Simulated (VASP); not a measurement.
# Na in VASP: further runs, part 2 of 2

VASP 6.6.1.

## (6) Single point, PBE (37.06 Å³/atom)

This run uses another cell than the first one, of 37.06 Å³/atom.

INCAR reads:

```
PREC     = Accurate       # precision mode
ENCUT    = 520            # plane-wave cutoff, eV
EDIFF    = 1E-6           # SCF threshold, eV
ISMEAR   = -1             # smearing method
SIGMA    = 0.05           # smearing width, eV
LREAL    = False          # projectors in reciprocal space
LASPH    = True           # aspherical terms in the spheres
NELM     = 80             # most SCF steps
ALGO     = Normal         # electronic algorithm
ISIF     = 2              # what is computed and relaxed
LWAVE    = False          # write WAVECAR
LCHARG   = True           # write CHGCAR
GGA      = PE             # functional
LELF     = True           # ELF
LVHAR    = True         
NBANDS   = 14             # bands
```

KPOINTS reads:

```
regular mesh
0
Gamma
  13 13 7
```

POSCAR reads:

```
Na
1.0
    3.7417183499      0.0000000000      0.0000000000
   -1.8708591750      3.2404231448      0.0000000000
    0.0000000000      0.0000000000      6.1126967421
Na
2
Direct
    0.3333333333      0.6666666667      0.2500000000
    0.6666666667      0.3333333333      0.7500000000
```

Potentials or basis: VASP PAW PBE potentials, release 64 (Na_pv).

Run with:

```console
> cat potpaw_PBE.64/Na_pv/POTCAR > POTCAR
> mpirun -np 1 vasp_std > vasp.out
```

OUTCAR:

```text
PREC = Accurate
   ENCUT = 520
   EDIFF = 1E-6
   ISMEAR = -1
   LREAL = False
   LASPH = True
   NELM = 80
   ISIF = 2
   GGA = PE

 ion  position               nearest neighbor table
   1  0.333  0.667  0.250-
   2  0.667  0.333  0.750-

  LATTYP: Found a hexagonal cell.
 ALAT       =     3.7417183499
 C/A-ratio  =     1.6336603054

  Lattice vectors:

 A1 = (   3.7417183499,   0.0000000000,   0.0000000000)
 A2 = (  -1.8708591750,   3.2404231448,   0.0000000000)
 A3 = (   0.0000000000,   0.0000000000,   6.1126967421)

Analysis of symmetry for initial positions (statically):
=====================================================================
 Subroutine PRICEL returns:
 Original cell was already a primitive cell.

 Routine SETGRP: Setting up the symmetry group for a
 hexagonal supercell.

 Subroutine GETGRP returns: Found 24 space group operations
 (whereof 12 operations were pure point group operations)
 out of a pool of 24 trial point group operations.

The static configuration has the point symmetry D_3d.
 The point group associated with its full space group is D_6h.
[... 174 lines left out ...]
      4     -24.5669      2.00000
      5     -24.5669      2.00000
      6     -24.5664      2.00000
      7      -2.9502      2.00000
      8       0.8826      0.00003
      9       1.2876      0.00000
     10      10.3149      0.00000
     11      10.3149      0.00000
     12      10.6800      0.00000
     13      10.6801      0.00000
     14      10.8094      0.00000
[... 377 lines left out ...]
      1     -24.5974      2.00000
      2     -24.5770      2.00000
      3     -24.5737      2.00000
      4     -24.5733      2.00000
      5     -24.5682      2.00000
      6     -24.5682      2.00000
      7      -2.5160      2.00000
      8       0.3505      0.74109
      9       2.6111      0.00000
     10       7.1172      0.00000
     11       8.9908      0.00000
     12       9.0620      0.00000
     13       9.8833      0.00000
     14      10.8873      0.00000

 [... further k-points ...]

------------------------ aborting loop because EDIFF is reached ----------------------------------------

  FORCE on cell =-STRESS in cart. coord.  units (eV):
  Direction    XX          YY          ZZ          XY          YZ          ZX
  --------------------------------------------------------------------------------------
  -------------------------------------------------------------------------------------
  Total       -0.0175597     -0.0175597      0.0413724      0.0000000     -0.0000000     -0.0000000
  in kB       -0.3795962     -0.3795962      0.8943659      0.0000000     -0.0000000     -0.0000000
  external PRESSURE =       0.0450578 kB  Pullay stress =       0.0000000 kB

 VOLUME and BASIS-vectors are now :
 -----------------------------------------------------------------------------
  energy-cutoff  :      520.00
  volume of cell :       74.11
      direct lattice vectors                 reciprocal lattice vectors
     3.741718350  0.000000000  0.000000000     0.267256887  0.154300836  0.000000000
    -1.870859175  3.240423145  0.000000000     0.000000000  0.308601672  0.000000000
     0.000000000  0.000000000  6.112696742     0.000000000  0.000000000  0.163593916

 POSITION                                       TOTAL-FORCE (eV/Angst)
 -----------------------------------------------------------------------------------
     -0.00000      2.16028      1.52817         0.000000      0.000000      0.000000
      1.87086      1.08014      4.58452        -0.000000     -0.000000      0.000000
 -----------------------------------------------------------------------------------
    total drift:                               -0.000000      0.000000     -0.000000

  FREE ENERGIE OF THE ION-ELECTRON SYSTEM (eV)
  ---------------------------------------------------
  free  energy   TOTEN  =        -2.6257087216 eV

  energy  without entropy=       -2.6179568811  energy(sigma->0) =       -2.62183280
```

stdout:

```text
POSCAR found type information on POSCAR Na
 POSCAR found :  1 types and       2 ions
 scaLAPACK will be used
 LDA part: xc-table for (Slater+PW92), standard interpolation
 POSCAR, INCAR and KPOINTS ok, starting setup
 FFT: planning ... GRIDC
 FFT: planning ... GRID_SOFT
 FFT: planning ... GRID
 WAVECAR not read
 entering main loop
```

It took 57 s on 1 thread of Oxide Virtual Turin-like, shared host; peak memory 0.18 GiB.

Results:

```
Free energy            : -2.6257 eV
Pressure               : 0.0 GPa
Band gap on the k mesh : zero (bands 7 and 8 overlap by 3.38 eV)
```

Levels at points of the mesh, in eV from the Fermi level:
| k point | band 4 | band 5 | band 6 | band 7 | band 8 | band 9 | band 10 | band 11 |
| --- | --- | --- | --- | --- | --- | --- | --- | --- |
| (0.00, 0.00, 0.00) | -24.89 | -24.89 | -24.89 | -3.27 | 0.56 | 0.96 | 9.99 | 9.99 |

## (7) Overview

```csv
cell,gap on the mesh (eV),pressure (GPa)
"a = 3.845, b = 3.845, c = 5.908 Å, angles 90.0, 90.0, 120.0°, 2 atoms",none,-0.1
"a = 3.767, b = 3.792, c = 6.154 Å, angles 90.3, 90.9, 120.6°, 2 atoms",none,-0.1
"a = 3.690, b = 3.690, c = 6.028 Å, angles 90.0, 90.0, 120.0°, 2 atoms",none,0.3
"a = 3.716, b = 3.716, c = 6.071 Å, angles 90.0, 90.0, 120.0°, 2 atoms",none,0.2
"a = 3.742, b = 3.742, c = 6.113 Å, angles 90.0, 90.0, 120.0°, 2 atoms",none,0.0
```

Alike in all rows: task single point; level PBE; potentials or basis VASP PAW PBE potentials, release 64 (Na_pv); no spin polarisation; k mesh 13 × 13 × 7; cutoff (eV) 520; smearing fermi-dirac 0.05 eV.

Absolute energies hang on the potentials; compare differences alone.
